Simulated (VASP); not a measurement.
Lu, 1 atom in the cell. It takes space group Fm-3m (No. 225, cubic). Conventional cell: a = 4.696 Å, b = 4.696 Å, c = 4.696 Å, α = 90.00°, β = 90.00°, γ = 90.00°. Within 4.4 Å of Lu (site symmetry m-3m) lie 12 Lu at 3.32 Å. This isn't the form of Lu at room conditions, which is hcp.

```yaml
Program: VASP 6.6.1
Task: single point
Functional: r2SCAN
Potentials_or_basis: VASP PAW PBE potentials, release 64 (Lu)
Cutoff: 660 eV
k_mesh: 8 × 8 × 8
Occupations: methfessel-paxton, width 0.05 eV
Spin: no spin polarisation
Dipole_correction: no
Further_INCAR_settings: ALGO = Normal; EDIFF = 1e-06; NBANDS = 18
```

Potentials or basis: VASP PAW PBE potentials, release 64 (Lu).

Launch:

```console
$ cat potpaw_PBE.64/Lu/POTCAR > POTCAR
$ cp INCAR.step1 INCAR
$ mpirun -np 1 vasp_std > vasp.out
$ cp INCAR.step2 INCAR
$ mpirun -np 1 vasp_std > vasp.out
```

Hardware: 1 thread of Intel(R) Xeon(R) Platinum 8488C (Sapphire Rapids), with other jobs on the host.

How long does it take, and how much memory?

Run time: 120 s on 1 thread of Intel(R) Xeon(R) Platinum 8488C (Sapphire Rapids), with other jobs on the host, peak memory 0.18 GiB. Counts: k points 29.
